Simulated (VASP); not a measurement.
Wanted: the native input for a VASP 6.6.1 run.

```
Task                   : single point
Functional             : PBE
Potentials or basis    : VASP PAW PBE potentials, release 64 (Cr_pv, S, Te)
Cutoff                 : 520 eV
k mesh                 : 12 × 12 × 1
Occupations            : fermi-dirac, width 0.02 eV
Spin                   : no spin polarisation
Dipole correction      : yes
Further INCAR settings : ALGO = Normal; EDIFF = 1e-06; NBANDS = 19
```

The structure of CrTeS lies in POSCAR:

```
CrTeS
1.0
    3.3224305788      0.0000000000      0.0000000000
   -1.6612152894      2.8773092835      0.0000000000
    0.0000000000      0.0000000000     30.0820667296
Cr S Te
1 1 1
Direct
    0.0000000000      0.0000000000      0.3062763313
    0.3333333333      0.6666666667      0.3468051953
    0.6666666667      0.3333333333      0.2444631881
```

One way to write it, as run:

INCAR

```
PREC     = Accurate       # precision mode
ENCUT    = 520            # plane-wave cutoff, eV
EDIFF    = 1E-6           # SCF threshold, eV
ISMEAR   = -1             # smearing method
SIGMA    = 0.02           # smearing width, eV
LREAL    = F              # projectors in reciprocal space
LASPH    = T              # aspherical terms in the spheres
NELM     = 60             # most SCF steps
ALGO     = Normal         # electronic algorithm
ISIF     = 2              # what is computed and relaxed
LWAVE    = F              # write WAVECAR
LCHARG   = T              # write CHGCAR
LDIPOL   = T            
IDIPOL   = 3            
DIPOL    = 0.5 0.5 0.299
GGA      = PE             # functional
LELF     = T              # ELF
LVHAR    = T            
LVACPOTAV= T            
NBANDS   = 19             # bands
```

KPOINTS

```
regular mesh
0
Gamma
  12 12 1
```

Potentials or basis: VASP PAW PBE potentials, release 64 (Cr_pv, S, Te).

Launch:

```sh
$ cat potpaw_PBE.64/Cr_pv/POTCAR potpaw_PBE.64/S/POTCAR potpaw_PBE.64/Te/POTCAR > POTCAR
$ mpirun -np 1 vasp_std > vasp.out
```

It gave:

```yaml
Largest_force: 0.206 eV/Å
Band_gap_on_the_k_mesh: zero (bands 12 and 13 overlap by 0.21 eV)
```

Caveat: spin-orbit coupling is left out, which moves the levels of the heavy elements; the run has no spin polarisation.

Wall time 3 min on 1 thread of Intel(R) Xeon(R) Platinum 8488C (Sapphire Rapids) (shared host), peak memory 0.5 GiB.
